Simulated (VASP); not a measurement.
# Cr (I4_1/amd) in VASP: further runs, part 2 of 2

VASP 6.6.1. The steps go on from the part before.

## Step 4: Single point, PBEsol, collinear spin, ferromagnetic start

This run uses another cell than the first one, of 13.43 Å³/atom.

INCAR

```
SYSTEM = Cr
  PREC = Accurate
  ENCUT = 520
  EDIFF = 1E-6
  ISMEAR = 0
  SIGMA = 0.1
  LREAL = .False.
  LASPH = .True.
  NELM = 150
  ALGO = Fast
  ISIF = 2
  LWAVE = .False.
  LCHARG = .False.
  ISPIN = 2
  MAGMOM = 3 3
  LORBIT = 11
  LMAXMIX = 4
  GGA = PS
  NBANDS = 23
```

KPOINTS

```
regular mesh
0
Gamma
  8 8 8
  0 0 0
```

POSCAR

```
Cr
1.0
   -2.3090310874      2.3090310874      1.2596190817
    2.3090310874     -2.3090310874      1.2596190817
    2.3090310874      2.3090310874     -1.2596190817
Cr
2
Direct
    0.0000000000      0.0000000000      0.0000000000
    0.7500000000      0.2500000000      0.5000000000
```

Potentials or basis: VASP PAW PBE potentials, release 64 (Cr_pv).

Started as:

```sh
cat potpaw_PBE.64/Cr_pv/POTCAR > POTCAR
mpirun -np 1 vasp_std > vasp.out
```

OUTCAR:

```text
SYSTEM = Cr
   PREC = Accurate
   ENCUT = 520
   EDIFF = 1E-6
   ISMEAR = 0
   LREAL = .False.
   LASPH = .True.
   NELM = 150
   ISIF = 2
   ISPIN = 2
   LORBIT = 11
   GGA = PS

 ion  position               nearest neighbor table
   1  0.000  0.000  0.000-   2 2.39   2 2.39   2 2.39   2 2.39   2 2.98   2 2.98   2 2.98   2 2.98

   2  0.750  0.250  0.500-   1 2.39   1 2.39   1 2.39   1 2.39   1 2.98   1 2.98   1 2.98   1 2.98

  LATTYP: Found a body centered tetragonal cell.
 ALAT       =     4.6180621748
 C/A-ratio  =     0.5455184595

  Lattice vectors:

 A1 = (  -2.3090310874,   2.3090310874,   1.2596190817)
 A2 = (   2.3090310874,  -2.3090310874,   1.2596190817)
 A3 = (   2.3090310874,   2.3090310874,  -1.2596190817)

Analysis of symmetry for initial positions (statically):
=====================================================================
 Subroutine PRICEL returns:
 Original cell was already a primitive cell.

 Routine SETGRP: Setting up the symmetry group for a
 body centered tetragonal supercell.

 Subroutine GETGRP returns: Found 16 space group operations
 (whereof  8 operations were pure point group operations)
 out of a pool of 16 trial point group operations.

The static configuration has the point symmetry D_2d.
 The point group associated with its full space group is D_4h.

Analysis of symmetry for dynamics (positions and initial velocities):
=====================================================================
 Subroutine PRICEL returns:
 Original cell was already a primitive cell.

 Routine SETGRP: Setting up the symmetry group for a
 body centered tetragonal supercell.

 Subroutine GETGRP returns: Found 16 space group operations
 (whereof  8 operations were pure point group operations)
 out of a pool of 16 trial point group operations.

The dynamic configuration has the point symmetry D_2d.
 The point group associated with its full space group is D_4h.

Analysis of structural, dynamic, and magnetic symmetry:
=====================================================================
 Subroutine PRICEL returns:
 Original cell was already a primitive cell.
[... 157 lines left out ...]
  free energy    TOTEN  =       -18.72175733 eV

  energy without entropy =      -18.70755182  energy(sigma->0) =      -18.71465458

 E-fermi :   8.9205     XC(G=0): -12.8878

 val. band max:        8.8998514134   @ k =  -0.2500  -0.2500   0.2500
 cond. band min:       8.9498155461   @ k =  -0.1250   0.5000   0.1250
 fundamental gap:      0.0499641327
 Fermi energy:         8.9204799140

 spin component 1

 k-point     1 :       0.0000    0.0000    0.0000
  band No.  band energies     occupation
      1     -34.2732      1.00000
      2     -34.2732      1.00000
      3     -33.6564      1.00000
      4     -33.6465      1.00000
      5     -33.5796      1.00000
      6     -33.5796      1.00000
[... 613 lines left out ...]
     22      16.8412      0.00000
     23      23.6321      0.00000

 [... further k-points ...]

 spin component 2

 k-point     1 :       0.0000    0.0000    0.0000
  band No.  band energies     occupation
      1     -34.2731      1.00000
      2     -34.2730      1.00000
      3     -33.6563      1.00000
      4     -33.6464      1.00000
      5     -33.5795      1.00000
      6     -33.5795      1.00000
[... 613 lines left out ...]
     22      16.8413      0.00000
     23      23.6322      0.00000

 [... further k-points ...]

------------------------ aborting loop because EDIFF is reached ----------------------------------------

  FORCE on cell =-STRESS in cart. coord.  units (eV):
  Direction    XX          YY          ZZ          XY          YZ          ZX
  --------------------------------------------------------------------------------------
  -------------------------------------------------------------------------------------
  Total       -3.7121348     -3.7121348     -3.6366817      0.0000000      0.0000000      0.0000000
  in kB     -221.3989403   -221.3989403   -216.8987680      0.0000000      0.0000000      0.0000000
  external PRESSURE =    -219.8988829 kB  Pullay stress =       0.0000000 kB

 VOLUME and BASIS-vectors are now :
 -----------------------------------------------------------------------------
  energy-cutoff  :      520.00
  volume of cell :       26.86
      direct lattice vectors                 reciprocal lattice vectors
    -2.309031087  2.309031087  1.259619082     0.000000000  0.216541043  0.396945400
     2.309031087 -2.309031087  1.259619082     0.216541043  0.000000000  0.396945400
     2.309031087  2.309031087 -1.259619082     0.216541043  0.216541043  0.000000000

 POSITION                                       TOTAL-FORCE (eV/Angst)
 -----------------------------------------------------------------------------------
      0.00000      0.00000      0.00000        -0.000000      0.000000     -0.000000
      0.00000      2.30903      0.62981         0.000000     -0.000000      0.000000
 -----------------------------------------------------------------------------------
    total drift:                               -0.000000      0.000000      0.000000

  FREE ENERGIE OF THE ION-ELECTRON SYSTEM (eV)
  ---------------------------------------------------
  free  energy   TOTEN  =       -18.7217573333 eV

  energy  without entropy=      -18.7075518210  energy(sigma->0) =      -18.71465458

 total charge

# of ion       s       p       d       tot
------------------------------------------
    1        0.399   6.290   4.225  10.914
    2        0.399   6.290   4.225  10.914
--------------------------------------------------
tot          0.798  12.580   8.450  21.828

 magnetization (x)

# of ion       s       p       d       tot
------------------------------------------
    1        0.000   0.000   0.000   0.000
    2        0.000   0.000   0.000   0.000
--------------------------------------------------
tot          0.000   0.000   0.000   0.000
```

OSZICAR:

```text
N       E                     dE             d eps       ncg     rms          rms(c)
DAV:   1     0.246538597149E+03    0.24654E+03   -0.13263E+04  5428   0.126E+03
DAV:   2    -0.114968248757E+02   -0.25804E+03   -0.24877E+03  5589   0.373E+02
DAV:   3    -0.195040298924E+02   -0.80072E+01   -0.79376E+01  6723   0.786E+01
DAV:   4    -0.195769374287E+02   -0.72908E-01   -0.72820E-01  5970   0.758E+00
DAV:   5    -0.195780069068E+02   -0.10695E-02   -0.10688E-02  5820   0.872E-01    0.206E+01
RMM:   6    -0.184760621224E+02    0.11019E+01   -0.84004E+00  5608   0.236E+01    0.519E+00
RMM:   7    -0.186864910864E+02   -0.21043E+00   -0.43400E-01  5819   0.496E+00    0.362E+00
RMM:   8    -0.187112061628E+02   -0.24715E-01   -0.29143E-02  6175   0.147E+00    0.157E+00
RMM:   9    -0.187195057142E+02   -0.82996E-02   -0.16639E-02  6095   0.104E+00    0.395E-01
RMM:  10    -0.187216921362E+02   -0.21864E-02   -0.28164E-03  6055   0.453E-01    0.107E-01
RMM:  11    -0.187217610003E+02   -0.68864E-04   -0.26843E-04  6384   0.163E-01    0.495E-02
RMM:  12    -0.187217598793E+02    0.11210E-05   -0.29479E-05  6359   0.595E-02    0.135E-02
RMM:  13    -0.187217588009E+02    0.10784E-05   -0.79056E-06  5787   0.306E-02    0.513E-03
RMM:  14    -0.187217577919E+02    0.10090E-05   -0.17638E-06  3950   0.139E-02    0.203E-03
RMM:  15    -0.187217573333E+02    0.45868E-06   -0.36061E-07  3092   0.652E-03
   1 F= -.18721757E+02 E0= -.18714655E+02  d E =-.142055E-01  mag=     0.0001
```

It took 43 s on 1 thread of Intel Xeon 6975P-C (Granite Rapids), shared host; peak memory 0.19 GiB.

What came out:

```yaml
Free_energy: -18.7218 eV
Pressure: -22.0 GPa
Band_gap_on_the_k_mesh: zero (filled and empty bands overlap)
Net_moment: 0.00 μB per cell
Valence_electrons_inside_the_program's_atomic_spheres: Cr 10.91
```

Caveat: the cell stands under tension; an empty level that is flat over the whole mesh can mark a ghost state of the potentials, or a narrow d or f band; the moments typed at the start vanished in this run; the PAW data sets were made with another functional, which shifts forces and pressure a little.

## Step 5: Single point, PBEsol

INCAR

```
PREC = Accurate
ENCUT = 520
EDIFF = 1E-6
ISMEAR = 0
SIGMA = 0.1
LREAL = F
LASPH = T
NELM = 100
ALGO = Fast
ISIF = 2
LWAVE = F
LCHARG = F
GGA = PS
NBANDS = 19
```

KPOINTS

```
Automatic mesh
0
Gamma
  26 26 26
```

POSCAR

```
Cr
1.0
   -2.2201162574      2.2201162574      1.2024650556
    2.2201162574     -2.2201162574      1.2024650556
    2.2201162574      2.2201162574     -1.2024650556
Cr
2
Direct
    0.0000000000      0.0000000000      0.0000000000
    0.7500000000      0.2500000000      0.5000000000
```

Potentials or basis: VASP PAW PBE potentials, release 64 (Cr_pv).

Started as:

```sh
cat potpaw_PBE.64/Cr_pv/POTCAR > POTCAR
mpirun -np 1 vasp_std > vasp.out
```

OUTCAR:

```text
PREC = Accurate
   ENCUT = 520
   EDIFF = 1E-6
   ISMEAR = 0
   LREAL = F
   LASPH = T
   NELM = 100
   ISIF = 2
   GGA = PS

 ion  position               nearest neighbor table
   1  0.000  0.000  0.000-   2 2.30   2 2.30   2 2.30   2 2.30   2 2.86   2 2.86   2 2.86   2 2.86

   2  0.750  0.250  0.500-   1 2.30   1 2.30   1 2.30   1 2.30   1 2.86   1 2.86   1 2.86   1 2.86

  LATTYP: Found a body centered tetragonal cell.
 ALAT       =     4.4402325148
 C/A-ratio  =     0.5416225621

  Lattice vectors:

 A1 = (  -2.2201162574,   2.2201162574,   1.2024650556)
 A2 = (   2.2201162574,  -2.2201162574,   1.2024650556)
 A3 = (   2.2201162574,   2.2201162574,  -1.2024650556)

Analysis of symmetry for initial positions (statically):
=====================================================================
 Subroutine PRICEL returns:
 Original cell was already a primitive cell.

 Routine SETGRP: Setting up the symmetry group for a
 body centered tetragonal supercell.

 Subroutine GETGRP returns: Found 16 space group operations
[... 165 lines left out ...]
  free energy    TOTEN  =       -18.97829635 eV

  energy without entropy =      -18.96568902  energy(sigma->0) =      -18.97199269

 E-fermi :  10.5822     XC(G=0): -13.5930

 val. band max:       10.5812800939   @ k =   0.3077   0.2692   0.1154
 cond. band min:      10.5823124549   @ k =  -0.1538  -0.2692   0.1154
 fundamental gap:      0.0010323611
 Fermi energy:        10.5822359669

 k-point     1 :       0.0000    0.0000    0.0000
  band No.  band energies     occupation
      1     -32.7452      2.00000
      2     -32.7452      2.00000
      3     -31.8396      2.00000
      4     -31.8273      2.00000
      5     -31.7602      2.00000
      6     -31.7602      2.00000
[... 505 lines left out ...]
      6     -31.7103      2.00000
[... 11 lines left out ...]
     18      19.6809      0.00000
     19      20.4099      0.00000

 [... further k-points ...]

------------------------ aborting loop because EDIFF is reached ----------------------------------------

  FORCE on cell =-STRESS in cart. coord.  units (eV):
  Direction    XX          YY          ZZ          XY          YZ          ZX
  --------------------------------------------------------------------------------------
  -------------------------------------------------------------------------------------
  Total       -0.0243505     -0.0243505     -0.0625247      0.0000000      0.0000000      0.0000000
  in kB       -1.6456410     -1.6456410     -4.2255025      0.0000000      0.0000000      0.0000000
  external PRESSURE =      -2.5055948 kB  Pullay stress =       0.0000000 kB

 VOLUME and BASIS-vectors are now :
 -----------------------------------------------------------------------------
  energy-cutoff  :      520.00
  volume of cell :       23.71
      direct lattice vectors                 reciprocal lattice vectors
    -2.220116257  2.220116257  1.202465056     0.000000000  0.225213431  0.415812499
     2.220116257 -2.220116257  1.202465056     0.225213431  0.000000000  0.415812499
     2.220116257  2.220116257 -1.202465056     0.225213431  0.225213431  0.000000000

 POSITION                                       TOTAL-FORCE (eV/Angst)
 -----------------------------------------------------------------------------------
      0.00000      0.00000      0.00000        -0.000000     -0.000000      0.000000
      0.00000      2.22012      0.60123         0.000000      0.000000     -0.000000
 -----------------------------------------------------------------------------------
    total drift:                               -0.000000      0.000000      0.000000

  FREE ENERGIE OF THE ION-ELECTRON SYSTEM (eV)
  ---------------------------------------------------
  free  energy   TOTEN  =       -18.9782963488 eV

  energy  without entropy=      -18.9656890218  energy(sigma->0) =      -18.97199269
```

OSZICAR:

```text
N       E                     dE             d eps       ncg     rms          rms(c)
DAV:   1     0.242771327220E+03    0.24277E+03   -0.13875E+04 50556   0.155E+03
DAV:   2    -0.131131060171E+02   -0.25588E+03   -0.25044E+03 51069   0.440E+02
DAV:   3    -0.214294280416E+02   -0.83163E+01   -0.81774E+01 52971   0.948E+01
DAV:   4    -0.215682741505E+02   -0.13885E+00   -0.13861E+00 68177   0.111E+01
DAV:   5    -0.215711201104E+02   -0.28460E-02   -0.28443E-02 57911   0.137E+00    0.176E+01
RMM:   6    -0.189805288909E+02    0.25906E+01   -0.10504E+01 51507   0.326E+01    0.217E+00
RMM:   7    -0.189899511198E+02   -0.94222E-02   -0.49650E-01 52961   0.536E+00    0.123E+00
RMM:   8    -0.189780903716E+02    0.11861E-01   -0.32080E-02 56496   0.154E+00    0.302E-01
RMM:   9    -0.189780634008E+02    0.26971E-04   -0.73005E-03 60495   0.875E-01    0.102E-01
RMM:  10    -0.189782056669E+02   -0.14227E-03   -0.24349E-03 65246   0.461E-01    0.665E-02
RMM:  11    -0.189782767268E+02   -0.71060E-04   -0.95119E-04 83450   0.249E-01    0.333E-02
RMM:  12    -0.189782866914E+02   -0.99646E-05   -0.16661E-04 70807   0.708E-02    0.997E-03
RMM:  13    -0.189782940879E+02   -0.73965E-05   -0.67718E-05 73251   0.302E-02    0.580E-03
RMM:  14    -0.189782952076E+02   -0.11197E-05   -0.12341E-05 64926   0.140E-02    0.550E-03
RMM:  15    -0.189782963723E+02   -0.11648E-05   -0.30307E-06 50664   0.745E-03    0.918E-03
RMM:  16    -0.189782963488E+02    0.23502E-07   -0.84374E-07 39131   0.479E-03
   1 F= -.18978296E+02 E0= -.18971993E+02  d E =-.126073E-01
```

Wall time 7.1 min (1 thread of Intel Xeon 6975P-C (Granite Rapids), shared host); peak memory 0.56 GiB.

Results:

* Free energy: -18.9783 eV
* Pressure: -0.3 GPa
* Band gap on the k mesh: zero (bands 12 and 13 overlap by 1.96 eV)

Levels at points of the mesh, in eV from the Fermi level:
```csv
k point,band 10,band 11,band 12,band 13,band 14,band 15
"(0.00, 0.00, 0.00)",-2.45,-1.83,1.10,1.10,1.14,1.14
"(0.50, 0.00, 0.00)",-1.84,-0.42,-0.23,0.15,1.22,2.18
"(0.50, 0.50, 0.00)",-2.34,-1.09,-1.09,0.71,0.71,1.79
"(0.50, 0.50, 0.50)",-1.78,-0.40,-0.40,0.58,0.58,1.38
```

Caveat: the PAW data sets were made with another functional, which shifts forces and pressure a little; the run has no spin polarisation.

## Step 6: Overview

| task | cell | k mesh | cutoff (eV) | gap on the mesh (eV) | pressure (GPa) |
| --- | --- | --- | --- | --- | --- |
| single point | a = 3.361 Å, angles 97.4, 97.4, 137.9°, 2 atoms | 8 × 8 × 8 | 520 | none | -0.3 |
| relaxation of cell and atoms | relaxed from a = 3.500 Å, angles 97.4, 97.4, 137.8°, 2 atoms | 8 × 8 × 8 | 600 | none | -0.2 |
| single point | a = 3.362 Å, angles 97.3, 97.3, 138.1°, 2 atoms | 26 × 26 × 26 | 520 | none | -0.3 |

Alike in all rows: level PBEsol; potentials or basis VASP PAW PBE potentials, release 64 (Cr_pv); no spin polarisation; smearing gaussian 0.1 eV.

Caveats: some runs use coarse meshes; the PAW data sets were made with another functional, which shifts forces and pressure a little; the run has no spin polarisation.

Absolute energies hang on the potentials; compare differences alone.

The gap in the log of VASP goes by the Fermi energy; the results here count the filled bands.